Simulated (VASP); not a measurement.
SrAlO4:

```xyz
6
Lattice="3.7710 0.0000 0.0000 0.0000 3.7710 0.0000 0.0000 0.0000 5.4434" Properties=species:S:1:pos:R:3 pbc="T T T"
Sr    0.0000    0.0000    2.7217
Al    1.8855    1.8855    0.0000
O     1.8855    0.0000    1.4465
O     1.8855    0.0000    3.9969
O     0.0000    1.8855    3.9969
O     0.0000    1.8855    1.4465
```

The cell was generated, and may not be a known phase.

* Program: VASP 6.6.1
* Task: relaxation of cell and atoms
* Functional: PBE
* Potentials or basis: VASP PAW PBE potentials, release 64 (Sr_sv, Al, O)
* Cutoff: 600 eV
* k mesh: 4 × 4 × 3
* Occupations: gaussian, width 0.2 eV
* Spin: no spin polarisation

At the start: pressure 2.7 GPa; volume 12.90 Å³/atom.

How do energy, volume and symmetry change on relaxing?

Over 13 steps the energy falls by 658.4 meV/atom and the volume is 12.03 Å³/atom (-6.8 %); space group P4/mmm (No. 123, to 0.1 Å) before and after.

Step by step:
| step | energy change (eV) | largest force (eV/Å) | pressure (GPa) | volume (Å³) |
| --- | --- | --- | --- | --- |
| 1 | 0.0000 | 3.9878 | 2.72 | 77.41 |
| 2 | -2.2694 | 2.1018 | -7.34 | 79.88 |
| 3 | -3.1523 | 1.1603 | -11.23 | 84.83 |
| 4 | -3.2692 | 0.7401 | -12.81 | 82.70 |
| 5 | -3.3415 | 0.5165 | -13.17 | 83.26 |
| 6 | -3.2535 | 3.2733 | 14.02 | 67.86 |
| 7 | -3.8731 | 0.5393 | -3.15 | 74.77 |
| 8 | -3.8736 | 0.5829 | -2.85 | 74.60 |
| 9 | -3.9352 | 0.0668 | -0.70 | 72.49 |
| 10 | -3.9352 | 0.0685 | -0.71 | 72.48 |
| 11 | -3.9476 | 0.0644 | 1.09 | 71.50 |
| 12 | -3.9478 | 0.0509 | 0.93 | 71.58 |
| 13 | -3.9504 | 0.0231 | -0.16 | 72.18 |

Final structure:
```
Sr Al O
1.0
     3.81196    0.00000    0.00000
     0.00000    3.81196    0.00000
     0.00000    0.00000    4.96752
Sr Al O
1 1 4
Direct
  0.00000 0.00000 0.50000
  0.50000 0.50000 0.00000
  0.50000 0.00000 0.18066
  0.50000 0.00000 0.81934
  0.00000 0.50000 0.81934
  0.00000 0.50000 0.18066
```

Caveat: the k points lie up to 0.42 Å⁻¹ apart in the final cell, too coarse for converged energies and pressures of a metal; an odd number of electrons without spin polarisation forces a metal; a magnetic or distorted state may lie lower.

Timing: the PBE cell relaxation behind this (6 atoms in its input) needed 6 min of wall time on one MPI rank of Intel Xeon 8481C. The command was `mpirun -np 1 vasp_std > vasp.out`. The host was shared with other jobs, which can slow a run.
